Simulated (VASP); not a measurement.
# ZnSe (F-43m) in VASP: single point with LDA

Aim: the single point of ZnSe with LDA.

Everything below comes from runs of VASP 6.6.1. Logs are shortened: lines on timing, memory, paths and dates and some standing lists are left out, and cuts for length are marked.

**1. The cell of the first run**

It takes space group F-43m (No. 216, cubic). The conventional cell has a = 5.568 Å, b = 5.568 Å, c = 5.568 Å, α = 90.00°, β = 90.00°, γ = 90.00°. Zn (site symmetry -43m) has 4 Se at 2.41 Å within 3.2 Å. Se (site symmetry -43m) has 4 Zn at 2.41 Å within 3.2 Å.

**2. Single point, LDA**

INCAR reads:

```
PREC     = Accurate       # precision mode
ENCUT    = 500            # plane-wave cutoff, eV
EDIFF    = 1E-6           # SCF threshold, eV
ISMEAR   = 0              # smearing method
SIGMA    = 0.02           # smearing width, eV
LREAL    = False          # projectors in reciprocal space
LASPH    = True           # aspherical terms in the spheres
NELM     = 120            # most SCF steps
ALGO     = Normal         # electronic algorithm
ISIF     = 2              # what is computed and relaxed
LWAVE    = False          # write WAVECAR
LCHARG   = False          # write CHGCAR
GGA      = CA             # functional
NBANDS   = 16             # bands
GGA_COMPAT= False
```

KPOINTS reads:

```
regular mesh
0
Gamma
  8 8 8
```

POSCAR reads:

```
ZnSe
1.0
    0.0000000000      2.7837635926      2.7837635926
    2.7837635926      0.0000000000      2.7837635926
    2.7837635926      2.7837635926      0.0000000000
Zn Se
1 1
Direct
    0.0000000000      0.0000000000      0.0000000000
    0.2500000000      0.2500000000      0.2500000000
```

Potentials or basis: VASP PAW LDA potentials, release 64 (Zn, Se).

Launch:

```sh
> cat potpaw_LDA.64/Zn/POTCAR potpaw_LDA.64/Se/POTCAR > POTCAR
> mpirun -np 1 vasp_std > vasp.out
```

OUTCAR:

```text
PREC = Accurate
   ENCUT = 500
   EDIFF = 1E-6
   ISMEAR = 0
   LREAL = False
   LASPH = True
   NELM = 120
   ISIF = 2
   GGA = CA

 ion  position               nearest neighbor table
   1  0.000  0.000  0.000-   2 2.41   2 2.41   2 2.41   2 2.41
   2  0.250  0.250  0.250-   1 2.41   1 2.41   1 2.41   1 2.41

  LATTYP: Found a face centered cubic cell.
 ALAT       =     5.5675271852

  Lattice vectors:

 A1 = (   0.0000000000,   2.7837635926,   2.7837635926)
 A2 = (   2.7837635926,   0.0000000000,   2.7837635926)
 A3 = (   2.7837635926,   2.7837635926,   0.0000000000)

Analysis of symmetry for initial positions (statically):
=====================================================================
 Subroutine PRICEL returns:
 Original cell was already a primitive cell.

 Routine SETGRP: Setting up the symmetry group for a
 face centered cubic supercell.

 Subroutine GETGRP returns: Found 24 space group operations
 (whereof 24 operations were pure point group operations)
 out of a pool of 48 trial point group operations.

The static configuration has the point symmetry T_d .

Analysis of symmetry for dynamics (positions and initial velocities):
=====================================================================
 Subroutine PRICEL returns:
 Original cell was already a primitive cell.

 Routine SETGRP: Setting up the symmetry group for a
 face centered cubic supercell.

 Subroutine GETGRP returns: Found 24 space group operations
 (whereof 24 operations were pure point group operations)
 out of a pool of 48 trial point group operations.

The dynamic configuration has the point symmetry T_d .

 Subroutine INISYM returns: Found 24 space group operations
 (whereof 24 operations are pure point group operations),
 and found     1 'primitive' translations

----------------------------------------------------------------------------------------

                                     Primitive cell

  volume of cell :      43.1447

  direct lattice vectors                    reciprocal lattice vectors
     0.000000000  2.783763593  2.783763593    -0.179612953  0.179612953  0.179612953
     2.783763593  0.000000000  2.783763593     0.179612953 -0.179612953  0.179612953
     2.783763593  2.783763593  0.000000000     0.179612953  0.179612953 -0.179612953

  length of vectors
     3.936836227  3.936836227  3.936836227     0.311098761  0.311098761  0.311098761

[... 78 lines left out ...]
   ENCUT  =  500.0 eV  36.75 Ry    6.06 a.u.   7.18  7.18  7.18*2*pi/ulx,y,z
   NELM   =    120;   NELMIN=  2; NELMDL= -5     # of ELM steps
   EDIFF  = 0.1E-05   stopping-criterion for ELM
   LREAL  =      F    real-space projection
   EDIFFG = 0.1E-04   stopping-criterion for IOM
   NSW    =      0    number of steps for IOM
   IBRION =     -1    ionic relax: 0-MD 1-quasi-New 2-CG
   NFREE  =      0    steps in history (QN), initial steepest desc. (CG)
   ISIF   =      2    stress and relaxation
   ISYM   =      2    0-nonsym 1-usesym 2-fastsym
   POTIM  = 0.5000    time-step for ionic-motion
   TEBEG  =    0.0;   TEEND  =   0.0 temperature during run
   PSTRESS=    0.0 pullay stress
   NELECT =      18.0000    total number of electrons
   NUPDOWN=      -1.0000    fix difference up-down
   EMIN   =  10.00;   EMAX   =-10.00  energy-range for DOS
   EFERMI =   0.00;   METHOD = LEGACY
   ISMEAR =     0;   SIGMA  =   0.02  broadening in eV -4-tet -1-fermi 0-gaus
   EFERMI_NEDOS =   21; number of points for ismear=-14 and -15
   IALGO  =     38    algorithm
   IMIX   =      4    mixing-type and parameters
     AMIX     =   0.40;   BMIX     =  1.00
     AMIX_MAG =   1.60;   BMIX_MAG =  1.00
  volume/ion in A,a.u.               =      21.57       145.58
  Fermi-wavevector in a.u.,A,eV,Ry     =   1.223273  2.311650 20.359708  1.496396
  Thomas-Fermi vector in A             =   2.358390
   LORBIT       =      0    0 simple, 1 ext, 2 COOP (PROOUT), +10 PAW based schemes
   GGA     = CA    functional components
   LHFCALC =     F    Hartree Fock is set to
   AEXX    =    0.0000 exact exchange contribution
   IVDW    =     0    specifies the selected vdW correction
   LEPSILON=     F    determine dielectric tensor
   LRPA    =     F    only Hartree local field effects (RPA)
 non-spin polarized calculation
 Gauss-broadening in eV      SIGMA  =   0.02
  energy-cutoff  :      500.00
  volume of cell :       43.14
 maximum number of plane-waves:      1108
 NGX is ok and might be reduce to    30

 number of electron      17.9999987 magnetization

 Free energy of the ion-electron system (eV)
  ---------------------------------------------------
  ext. energy  EPLUGINS =         0.00000000
  ---------------------------------------------------
  free energy    TOTEN  =        -7.37166794 eV

  energy without entropy =       -7.37166794  energy(sigma->0) =       -7.37166794

 E-fermi :   2.1082     XC(G=0):  -9.9380

 val. band max:        1.9920096775   @ k =   0.0000   0.0000   0.0000
 cond. band min:       3.2817576232   @ k =   0.0000   0.0000   0.0000
 fundamental gap:      1.2897479457
 Fermi energy:         2.1082307998

 k-point     1 :       0.0000    0.0000    0.0000
  band No.  band energies     occupation
      1     -11.6548      2.00000
      2      -4.8938      2.00000
      3      -4.8938      2.00000
      4      -4.8938      2.00000
      5      -4.4852      2.00000
      6      -4.4852      2.00000
[... 433 lines left out ...]
      3      -4.7396      2.00000
      4      -4.5261      2.00000
      5      -4.4781      2.00000
      6      -4.2461      2.00000
[... 8 lines left out ...]
     15      14.7904      0.00000
     16      15.6713      0.00000

 [... further k-points ...]

------------------------ aborting loop because EDIFF is reached ----------------------------------------

  FORCE on cell =-STRESS in cart. coord.  units (eV):
  Direction    XX          YY          ZZ          XY          YZ          ZX
  --------------------------------------------------------------------------------------
  -------------------------------------------------------------------------------------
  Total        0.0979354      0.0979354      0.0979354      0.0000000      0.0000000     -0.0000000
  in kB        3.6368305      3.6368305      3.6368305      0.0000000      0.0000000     -0.0000000
  external PRESSURE =       3.6368305 kB  Pullay stress =       0.0000000 kB

 VOLUME and BASIS-vectors are now :
 -----------------------------------------------------------------------------
  energy-cutoff  :      500.00
  volume of cell :       43.14
      direct lattice vectors                 reciprocal lattice vectors
     0.000000000  2.783763593  2.783763593    -0.179612953  0.179612953  0.179612953
     2.783763593  0.000000000  2.783763593     0.179612953 -0.179612953  0.179612953
     2.783763593  2.783763593  0.000000000     0.179612953  0.179612953 -0.179612953

 POSITION                                       TOTAL-FORCE (eV/Angst)
 -----------------------------------------------------------------------------------
      0.00000      0.00000      0.00000        -0.000000     -0.000000     -0.000000
      1.39188      1.39188      1.39188         0.000000      0.000000      0.000000
 -----------------------------------------------------------------------------------
    total drift:                               -0.000000     -0.000000      0.000000

  FREE ENERGIE OF THE ION-ELECTRON SYSTEM (eV)
  ---------------------------------------------------
  free  energy   TOTEN  =        -7.3716679426 eV

  energy  without entropy=       -7.3716679426  energy(sigma->0) =       -7.37166794
```

OSZICAR:

```text
N       E                     dE             d eps       ncg     rms          rms(c)
DAV:   1     0.866851251579E+02    0.86685E+02   -0.87374E+03   928   0.130E+03
DAV:   2    -0.212460583808E+01   -0.88810E+02   -0.83531E+02  1024   0.253E+02
DAV:   3    -0.763652833331E+01   -0.55119E+01   -0.54904E+01  1136   0.621E+01
DAV:   4    -0.768361381288E+01   -0.47085E-01   -0.47079E-01  1104   0.610E+00
DAV:   5    -0.768384147544E+01   -0.22766E-03   -0.22766E-03  1200   0.388E-01    0.529E+00
DAV:   6    -0.740344579336E+01    0.28040E+00   -0.55667E-01  1328   0.256E+01    0.399E+00
DAV:   7    -0.737674895837E+01    0.26697E-01   -0.15637E-01  1112   0.384E+00    0.166E+00
DAV:   8    -0.737221718208E+01    0.45318E-02   -0.34349E-03  1416   0.814E-01    0.424E-01
DAV:   9    -0.737165843932E+01    0.55874E-03   -0.93449E-04  1088   0.254E-01    0.573E-02
DAV:  10    -0.737167722271E+01   -0.18783E-04   -0.13081E-04  1264   0.123E-01    0.192E-02
DAV:  11    -0.737166794244E+01    0.92803E-05   -0.18231E-05  1400   0.656E-02    0.511E-03
DAV:  12    -0.737166794262E+01   -0.17371E-09   -0.29211E-06  1056   0.125E-02
   1 F= -.73716679E+01 E0= -.73716679E+01  d E =-.142843E-18
```

stdout:

```text
POSCAR found type information on POSCAR ZnSe
 POSCAR found :  2 types and       2 ions
 scaLAPACK will be used
 LDA part: xc-table for (Slater(with rela. corr.)+CA(PZ))
 , standard interpolation
 POSCAR, INCAR and KPOINTS ok, starting setup
 FFT: planning ... GRIDC
 FFT: planning ... GRID_SOFT
 FFT: planning ... GRID
 WAVECAR not read
 entering main loop
```

It took 16 s on 1 thread of AMD EPYC 7R13, shared host; peak memory 0.15 GiB.

Results:

```
Free energy            : -7.3717 eV
Pressure               : 0.4 GPa
Band gap on the k mesh : 1.29 eV
```

Levels at points of the mesh, in eV from the valence-band top:
```
           k point  band 6  band 7  band 8  band 9  band 10  band 11  band 12  band 13
(0.00, 0.00, 0.00)   -6.48    0.00    0.00    0.00     1.29     5.68     5.68     5.68
(0.50, 0.00, 0.00)   -6.30   -5.64   -0.96   -0.96     2.47     6.27     6.27     8.49
(0.50, 0.50, 0.00)   -6.28   -5.07   -2.40   -2.40     2.69     3.31    10.93    11.46
```
